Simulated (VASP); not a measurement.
# CdH3 in VASP: notebook

CdH3 is run at these levels: PBE; tasks: relaxation of cell and atoms, single point.

Everything below comes from runs of VASP 6.6.1. Logs are shortened: lines on timing, memory, paths and dates and some standing lists are left out, and cuts for length are marked.

**1. The cell of the first run**

It takes space group P6/mmm (No. 191, hexagonal). Conventional cell: a = 2.782 Å, b = 2.782 Å, c = 6.339 Å, α = 90.00°, β = 90.00°, γ = 120.00°. Within 3.7 Å of Cd (site symmetry 6/mmm) lie 6 Cd at 2.78 Å and 12 H at 3.46 Å. Within 1.9 Å of H (site symmetry mmm) lie 4 H at 1.39 Å.

The cell was generated, and may not be a known phase.

**2. Relaxation of cell and atoms, PBE**

INCAR reads:

```
ALGO     = Normal         # electronic algorithm
EDIFF    = 1E-7           # SCF threshold, eV
EDIFFG   = -0.01          # ionic threshold
ENCUT    = 600            # plane-wave cutoff, eV
GGA      = PE             # functional
IBRION   = 2              # ionic algorithm
ISIF     = 3              # what is computed and relaxed
ISMEAR   = 0              # smearing method
LASPH    = True           # aspherical terms in the spheres
LCHARG   = False          # write CHGCAR
LREAL    = False          # projectors in reciprocal space
LWAVE    = False          # write WAVECAR
NELM     = 60             # most SCF steps
NSW      = 100            # ionic steps
PREC     = Accurate       # precision mode
SIGMA    = 0.1            # smearing width, eV
```

KPOINTS reads:

```
k-points
0
Gamma
  18 18 8
```

POSCAR reads:

```
CdH3
1.0
    2.7815036834      0.0000000000      0.0000000000
   -1.3907518417      2.4088528505      0.0000000000
    0.0000000000      0.0000000000      6.3385324850
Cd H
1 3
Direct
    0.0000000000      0.0000000000      0.0000000000
    0.5000000000      0.0000000000      0.5000000000
    0.0000000000      0.5000000000      0.5000000000
    0.5000000000      0.5000000000      0.5000000000
```

Potentials or basis: VASP PAW PBE potentials, release 64 (Cd, H).

Launch:

```bash
> cat potpaw_PBE.64/Cd/POTCAR potpaw_PBE.64/H/POTCAR > POTCAR
> mpirun -np 1 vasp_std > vasp.out
```

OUTCAR:

```text
EDIFF = 1E-7
   EDIFFG = -0.01
   ENCUT = 600
   GGA = PE
   IBRION = 2
   ISIF = 3
   ISMEAR = 0
   LASPH = True
   LREAL = False
   NELM = 60
   NSW = 100
   PREC = Accurate

 ion  position               nearest neighbor table
   1  0.000  0.000  0.000-
   2  0.500  0.000  0.500-
   3  0.000  0.500  0.500-
   4  0.500  0.500  0.500-

  LATTYP: Found a hexagonal cell.
 ALAT       =     2.7815036834
 C/A-ratio  =     2.2788150607

  Lattice vectors:

 A1 = (   2.7815036834,   0.0000000000,   0.0000000000)
 A2 = (  -1.3907518417,   2.4088528505,   0.0000000000)
 A3 = (   0.0000000000,   0.0000000000,   6.3385324850)

Analysis of symmetry for initial positions (statically):
=====================================================================
 Subroutine PRICEL returns:
 Original cell was already a primitive cell.

 Routine SETGRP: Setting up the symmetry group for a
 hexagonal supercell.

 Subroutine GETGRP returns: Found 24 space group operations
 (whereof 24 operations were pure point group operations)
 out of a pool of 24 trial point group operations.

The static configuration has the point symmetry D_6h.

Analysis of symmetry for dynamics (positions and initial velocities):
=====================================================================
 Subroutine PRICEL returns:
 Original cell was already a primitive cell.

 Routine SETGRP: Setting up the symmetry group for a
 hexagonal supercell.

 Subroutine GETGRP returns: Found 24 space group operations
 (whereof 24 operations were pure point group operations)
 out of a pool of 24 trial point group operations.

The dynamic configuration has the point symmetry D_6h.

 Subroutine INISYM returns: Found 24 space group operations
 (whereof 24 operations are pure point group operations),
 and found     1 'primitive' translations

----------------------------------------------------------------------------------------

                                     Primitive cell

  volume of cell :      42.4696

  direct lattice vectors                    reciprocal lattice vectors
     2.781503683  0.000000000  0.000000000     0.359517769  0.207567681  0.000000000
    -1.390751842  2.408852851  0.000000000     0.000000000  0.415135362  0.000000000
     0.000000000  0.000000000  6.338532485     0.000000000  0.000000000  0.157765224

  length of vectors
     2.781503683  2.781503683  6.338532485     0.415135362  0.415135362  0.157765224

  position of ions in fractional coordinates (direct lattice)
     0.000000000  0.000000000  0.000000000
     0.500000000  0.000000000  0.500000000
     0.000000000  0.500000000  0.500000000
     0.500000000  0.500000000  0.500000000

  ion indices of the primitive-cell ions
   primitive index   ion index
                 1           1
                 2           2
                 3           3
                 4           4

----------------------------------------------------------------------------------------

 KPOINTS: k-points

Automatic generation of k-mesh.
 Grid dimensions read from file:
 generate k-points for:   18   18    8

 Generating k-lattice:

  Cartesian coordinates                     Fractional coordinates (reciprocal lattice)
     0.019973209  0.011531538  0.000000000     0.055555556 -0.000000000  0.000000000
     0.000000000  0.023063076  0.000000000     0.000000000  0.055555556  0.000000000
     0.000000000  0.000000000  0.019720653     0.000000000  0.000000000  0.125000000

  Length of vectors
     0.023063076  0.023063076  0.019720653

  Shift w.r.t. Gamma in fractional coordinates (k-lattice)
     0.000000000  0.000000000  0.000000000

 Subroutine IBZKPT returns following result:
 ===========================================

 Found    185 irreducible k-points:

 Following reciprocal coordinates:
            Coordinates               Weight
  0.000000  0.000000  0.000000      1.000000
  0.055556 -0.000000  0.000000      6.000000
  0.111111 -0.000000  0.000000      6.000000
  0.166667 -0.000000  0.000000      6.000000
  0.222222 -0.000000  0.000000      6.000000
  0.277778 -0.000000  0.000000      6.000000
[... 16 lines left out ...]
  0.333333  0.111111  0.000000     12.000000
  0.388889  0.111111  0.000000     12.000000
 [... further k-points ...]
   k-points           NKPTS =    185   k-points in BZ     NKDIM =    185   number of bands    NBANDS=     11
   number of dos      NEDOS =    301   number of ions     NIONS =      4
   total plane-waves  NPLWV =  31104
   dimension x,y,z NGX =    24 NGY =   24 NGZ =   54
   dimension x,y,z NGXF=    48 NGYF=   48 NGZF=  108
   ions per type =               1   3
   NGX,Y,Z   is equivalent  to a cutoff of  14.34, 14.34, 14.16 a.u.
   NGXF,Y,Z  is equivalent  to a cutoff of  28.69, 28.69, 28.33 a.u.
 SYSTEM =  unknown system
   PREC   = accura    normal or accurate (medium, high low for compatibility)
   ISTART =      0    job   : 0-new  1-cont  2-samecut
   ICHARG =      2    charge: 1-file 2-atom 10-const
   ISPIN  =      1    spin polarized calculation?
   LNONCOLLINEAR =      F non collinear calculations
   LSORBIT =      F    spin-orbit coupling
   LASPH  =      T    aspherical Exc in radial PAW
   ENCUT  =  600.0 eV  44.10 Ry    6.64 a.u.   5.56  5.56 12.66*2*pi/ulx,y,z
   NELM   =     60;   NELMIN=  2; NELMDL= -5     # of ELM steps
   EDIFF  = 0.1E-06   stopping-criterion for ELM
   LREAL  =      F    real-space projection
   EDIFFG = -.1E-01   stopping-criterion for IOM
   NSW    =    100    number of steps for IOM
   IBRION =      2    ionic relax: 0-MD 1-quasi-New 2-CG
   NFREE  =      1    steps in history (QN), initial steepest desc. (CG)
   ISIF   =      3    stress and relaxation
   ISYM   =      2    0-nonsym 1-usesym 2-fastsym
   POTIM  = 0.5000    time-step for ionic-motion
   TEBEG  =    0.0;   TEEND  =   0.0 temperature during run
   PSTRESS=    0.0 pullay stress
   NELECT =      15.0000    total number of electrons
   NUPDOWN=      -1.0000    fix difference up-down
   EMIN   =  10.00;   EMAX   =-10.00  energy-range for DOS
   EFERMI =   0.00;   METHOD = LEGACY
   ISMEAR =     0;   SIGMA  =   0.10  broadening in eV -4-tet -1-fermi 0-gaus
   EFERMI_NEDOS =   21; number of points for ismear=-14 and -15
   IALGO  =     38    algorithm
   IMIX   =      4    mixing-type and parameters
     AMIX     =   0.40;   BMIX     =  1.00
     AMIX_MAG =   1.60;   BMIX_MAG =  1.00
  volume/ion in A,a.u.               =      10.62        71.65
  Fermi-wavevector in a.u.,A,eV,Ry     =   1.157211  2.186811 18.220054  1.339136
  Thomas-Fermi vector in A             =   2.293824
   LORBIT       =      0    0 simple, 1 ext, 2 COOP (PROOUT), +10 PAW based schemes
   GGA     = PE    functional components
   LHFCALC =     F    Hartree Fock is set to
   AEXX    =    0.0000 exact exchange contribution
   IVDW    =     0    specifies the selected vdW correction
   LEPSILON=     F    determine dielectric tensor
   LRPA    =     F    only Hartree local field effects (RPA)
 conjugate gradient relaxation of ions
 non-spin polarized calculation
 Gauss-broadening in eV      SIGMA  =   0.10
  energy-cutoff  :      600.00
  volume of cell :       42.47
 maximum number of plane-waves:      1453
 NGX is ok and might be reduce to    24

--------------------------------------- Ionic step        1  -------------------------------------------

 number of electron      15.0000006 magnetization

 Free energy of the ion-electron system (eV)
  ---------------------------------------------------
  ext. energy  EPLUGINS =         0.00000000
  ---------------------------------------------------
  free energy    TOTEN  =        -8.18619288 eV

  energy without entropy =       -8.18154782  energy(sigma->0) =       -8.18387035

------------------------ aborting loop because EDIFF is reached ----------------------------------------

  FORCE on cell =-STRESS in cart. coord.  units (eV):
  Direction    XX          YY          ZZ          XY          YZ          ZX
  --------------------------------------------------------------------------------------
  -------------------------------------------------------------------------------------
  Total       -0.0432562     -0.0432562     -0.1539268      0.0000000     -0.0000000     -0.0000000
  in kB       -1.6318490     -1.6318490     -5.8069231      0.0000000     -0.0000000     -0.0000000
  external PRESSURE =      -3.0235404 kB  Pullay stress =       0.0000000 kB
[... 95 lines left out ...]
  FREE ENERGIE OF THE ION-ELECTRON SYSTEM (eV)
  ---------------------------------------------------
  free  energy   TOTEN  =        -8.1871793618 eV

  energy  without entropy=       -8.1827222412  energy(sigma->0) =       -8.18495080

[... ionic steps 4 to 9 ...]

--------------------------------------- Ionic step       10  -------------------------------------------

 number of electron      15.0000003 magnetization

------------------------ aborting loop because EDIFF is reached ----------------------------------------
[... 71 lines left out ...]
--------------------------------------- Ionic step       12  -------------------------------------------

 number of electron      15.0000003 magnetization

 Free energy of the ion-electron system (eV)
  ---------------------------------------------------
  ext. energy  EPLUGINS =         0.00000000
  ---------------------------------------------------
  free energy    TOTEN  =        -8.18935089 eV

  energy without entropy =       -8.18511673  energy(sigma->0) =       -8.18723381

 E-fermi :   1.1375     XC(G=0):  -9.4162

 val. band max:        1.1303222441   @ k =   0.3333   0.2222   0.2500
 cond. band min:       1.1528195168   @ k =   0.1111   0.0556   0.2500
 fundamental gap:      0.0224972727
 Fermi energy:         1.1374849463

 k-point     1 :       0.0000    0.0000    0.0000
  band No.  band energies     occupation
      1      -9.8036      2.00000
      2      -9.1387      2.00000
      3      -8.2284      2.00000
      4      -8.2284      2.00000
      5      -7.2773      2.00000
      6      -7.2773      2.00000
      7      -5.2914      2.00000
      8      -0.3814      2.00000
      9      10.0377      0.00000
     10      10.0377      0.00000
     11      10.1276      0.00000
[... 309 lines left out ...]
 k-point    24 :       0.3889    0.1111    0.0000
  band No.  band energies     occupation
      1      -9.0643      2.00000
      2      -8.4082      2.00000
      3      -7.6011      2.00000
      4      -7.4697      2.00000
      5      -6.9628      2.00000
      6      -5.1575      2.00000
      7      -1.4236      2.00000
      8       0.2525      2.00000
      9       4.1908      0.00000
     10       5.5829      0.00000
     11       6.1021      0.00000

 [... further k-points ...]

------------------------ aborting loop because EDIFF is reached ----------------------------------------

  FORCE on cell =-STRESS in cart. coord.  units (eV):
  Direction    XX          YY          ZZ          XY          YZ          ZX
  --------------------------------------------------------------------------------------
  -------------------------------------------------------------------------------------
  Total        0.0222568      0.0222568      0.0026120      0.0000000      0.0000000      0.0000000
  in kB        0.8753348      0.8753348      0.1027285      0.0000000      0.0000000      0.0000000
  external PRESSURE =       0.6177993 kB  Pullay stress =       0.0000000 kB
[... 19 lines left out ...]
  FREE ENERGIE OF THE ION-ELECTRON SYSTEM (eV)
  ---------------------------------------------------
  free  energy   TOTEN  =        -8.1893508888 eV

  energy  without entropy=       -8.1851167298  energy(sigma->0) =       -8.18723381

 reached required accuracy - stopping structural energy minimisation
```

Wall time 4.9 min (1 thread of Intel Xeon 8481C, shared host); peak memory 0.28 GiB.

Results:

```
Free energy                           : -8.1894 eV
Relaxed volume                        : 10.18 Å³/atom
Relaxed cell                          : a = 2.780 Å, b = 2.780 Å, c = 6.088 Å, α = 90.00°, β = 90.00°, γ = 120.00°
Space group after relaxing (to 0.1 Å) : P6/mmm (No. 191)
Energy gained by relaxing             : 0.8 meV/atom
Ionic steps                           : 12
Pressure after relaxing               : 0.1 GPa
Band gap on the k mesh                : zero (an odd number of electrons rules out a gap without spin polarisation)
```

The path:
```tsv
step	energy change (eV)	largest force (eV/Å)	pressure (GPa)	volume (Å³)
1	0.0000	0.0000	-0.30	42.47
2	-0.0003	0.0000	-0.22	42.35
3	-0.0010	0.0000	0.02	41.98
4	-0.0011	0.0000	0.56	41.25
5	-0.0013	0.0000	0.35	41.53
6	-0.0015	0.0000	0.34	41.49
7	-0.0020	0.0000	0.31	41.36
8	-0.0027	0.0000	0.24	41.09
9	-0.0031	0.0000	0.15	40.56
10	-0.0031	0.0000	0.15	40.62
11	-0.0031	0.0000	0.16	40.65
12	-0.0032	0.0000	0.06	40.74
```

Final structure:
```cif
data_structure
_symmetry_space_group_name_H-M 'P 1'
_symmetry_Int_Tables_number 1
_cell_length_a 2.7796
_cell_length_b 2.7796
_cell_length_c 6.0884
_cell_angle_alpha 90.000
_cell_angle_beta 90.000
_cell_angle_gamma 120.000
_cell_volume 40.74
loop_
_atom_site_label
_atom_site_type_symbol
_atom_site_fract_x
_atom_site_fract_y
_atom_site_fract_z
_atom_site_occupancy
Cd1 Cd 0.00000 0.00000 0.00000 1
H1 H 0.50000 0.00000 0.50000 1
H2 H 0.00000 0.50000 0.50000 1
H3 H 0.50000 0.50000 0.50000 1
```

Caveat: an odd number of electrons without spin polarisation forces a metal; a magnetic or distorted state may lie lower.

**3. Single point, PBE**

INCAR reads:

```
SYSTEM = CdH3
PREC = Accurate ; ENCUT = 520
EDIFF = 1E-7 ; ISMEAR = 0
SIGMA = 0.1 ; LREAL = .False.
LASPH = .True. ; NELM = 60
ALGO = Normal ; ISIF = 2
LWAVE = .False. ; LCHARG = .True.
GGA = PE ; LELF = .True.
LVHAR = .True. ; NBANDS = 16
```

KPOINTS reads:

```
regular mesh
0
Gamma
  6 6 4
  0 0 0
```

POSCAR reads:

```
CdH3
1.0
    2.7815036834      0.0000000000      0.0000000000
   -1.3907518417      2.4088528505      0.0000000000
    0.0000000000      0.0000000000      6.3385324850
Cd H
1 3
Direct
    0.0000000000      0.0000000000      0.0000000000
    0.5010294938      0.0000000000      0.5000000000
    0.0000000000      0.5010294938      0.5000000000
    0.4989705062      0.4989705062      0.5000000000
```

Potentials or basis: VASP PAW PBE potentials, release 64 (Cd, H).

Launch:

```bash
> cat potpaw_PBE.64/Cd/POTCAR potpaw_PBE.64/H/POTCAR > POTCAR
> mpirun -np 1 vasp_std > vasp.out
```

It took 9.6 s on 1 thread of Intel Xeon 8481C, shared host; peak memory 0.17 GiB.

Results (log left out):

```
Free energy            : -8.1982 eV
Pressure               : 0.0 GPa
Largest force          : 0.014 eV/Å
Band gap on the k mesh : zero (an odd number of electrons rules out a gap without spin polarisation)
```

Forces on the atoms (eV/Å):
```
Cd   0.000  0.000  0.000
H   -0.014  0.000  0.000
H    0.007 -0.012  0.000
H    0.007  0.012  0.000
```

Stress tensor (GPa, compression positive):
```
-0.05  0.00  0.00
 0.00 -0.05  0.00
 0.00  0.00  0.18
```

Levels at points of the mesh, in eV from the Fermi level:
```csv
k point,band 5,band 6,band 7,band 8,band 9,band 10
"(0.00, 0.00, 0.00)",-7.79,-7.79,-6.04,-1.17,8.27,8.73
"(0.50, 0.00, 0.00)",-7.16,-6.17,-3.26,-0.02,2.44,5.19
"(0.00, 0.00, 0.50)",-7.79,-7.79,-6.43,0.37,4.13,8.72
"(0.50, 0.00, 0.50)",-7.16,-6.11,-3.29,-0.23,2.03,6.31
```

Caveat: the k points lie up to 0.43 Å⁻¹ apart, too coarse for converged energies and pressures of a metal; an odd number of electrons without spin polarisation forces a metal; a magnetic or distorted state may lie lower.

**4. Single point, PBE**

This run uses another cell than the first one, of 10.22 Å³/atom.

INCAR reads:

```
PREC     = Accurate       # precision mode
ENCUT    = 520            # plane-wave cutoff, eV
EDIFF    = 1E-7           # SCF threshold, eV
ISMEAR   = 0              # smearing method
SIGMA    = 0.1            # smearing width, eV
LREAL    = False          # projectors in reciprocal space
LASPH    = True           # aspherical terms in the spheres
NELM     = 80             # most SCF steps
ALGO     = Normal         # electronic algorithm
ISIF     = 2              # what is computed and relaxed
LWAVE    = False          # write WAVECAR
LCHARG   = False          # write CHGCAR
GGA      = PE             # functional
NBANDS   = 16             # bands
```

KPOINTS reads:

```
Automatic mesh
0
Gamma
  18 18 8
```

POSCAR reads:

```
CdH3
1.0
    2.7758841713      0.0000000000      0.0000000000
   -1.3879420856      2.4039862103      0.0000000000
    0.0000000000      0.0000000000      6.1282231627
Cd H
1 3
Direct
    0.0000000000      0.0000000000      0.0000000000
    0.5000000000      0.0000000000      0.5000000000
    0.0000000000      0.5000000000      0.5000000000
    0.5000000000      0.5000000000      0.5000000000
```

Launch:

```bash
> cat potpaw_PBE.64/Cd/POTCAR potpaw_PBE.64/H/POTCAR > POTCAR
> mpirun -np 1 vasp_std > vasp.out
```

Run time: 52 s. Hardware: 1 thread of Intel Xeon Platinum 8488C (Sapphire Rapids), shared host; peak memory 0.25 GiB.

The run converged. Its results:

```yaml
Free_energy: -8.1878 eV
Pressure: 0.2 GPa
Band_gap_on_the_k_mesh: zero (an odd number of electrons rules out a gap without spin polarisation)
```

Stress tensor (GPa, compression positive):
```
 0.32  0.00  0.00
 0.00  0.32  0.00
 0.00  0.00 -0.11
```

Levels at points of the mesh, in eV from the Fermi level:
| k point | band 5 | band 6 | band 7 | band 8 | band 9 | band 10 | band 11 | band 12 |
| --- | --- | --- | --- | --- | --- | --- | --- | --- |
| (0.00, 0.00, 0.00) | -8.41 | -8.41 | -6.46 | -1.52 | 8.84 | 8.98 | 8.98 | 9.98 |
| (0.50, 0.00, 0.00) | -7.83 | -6.04 | -3.16 | -0.56 | 2.03 | 4.87 | 6.48 | 6.87 |
| (0.00, 0.00, 0.50) | -8.41 | -8.41 | -6.98 | 0.20 | 4.34 | 8.98 | 8.98 | 15.97 |
| (0.50, 0.00, 0.50) | -7.83 | -5.95 | -3.18 | -0.83 | 1.52 | 6.34 | 6.52 | 9.34 |

Caveat: an odd number of electrons without spin polarisation forces a metal; a magnetic or distorted state may lie lower.

**5. Summary**

| task | cell | k mesh | cutoff (eV) | gap on the mesh (eV) | pressure (GPa) |
| --- | --- | --- | --- | --- | --- |
| relaxation of cell and atoms | relaxed from a = 2.782, b = 2.782, c = 6.339 Å, angles 90.0, 90.0, 120.0°, 4 atoms, atomic positions A | 18 × 18 × 8 | 600 | none | 0.1 |
| single point | a = 2.782, b = 2.782, c = 6.339 Å, angles 90.0, 90.0, 120.0°, 4 atoms, atomic positions B | 6 × 6 × 4 | 520 | none | 0.0 |
| single point | a = 2.776, b = 2.776, c = 6.128 Å, angles 90.0, 90.0, 120.0°, 4 atoms, atomic positions A | 18 × 18 × 8 | 520 | none | 0.2 |

Alike in all rows: level PBE; potentials or basis VASP PAW PBE potentials, release 64 (Cd, H); no spin polarisation; smearing gaussian 0.1 eV.

Caveats: some runs use coarse meshes; an odd number of electrons without spin polarisation forces a metal; a magnetic or distorted state may lie lower.

Absolute energies hang on the potentials; compare differences alone.

The gap in the log of VASP goes by the Fermi energy; the results here count the filled bands.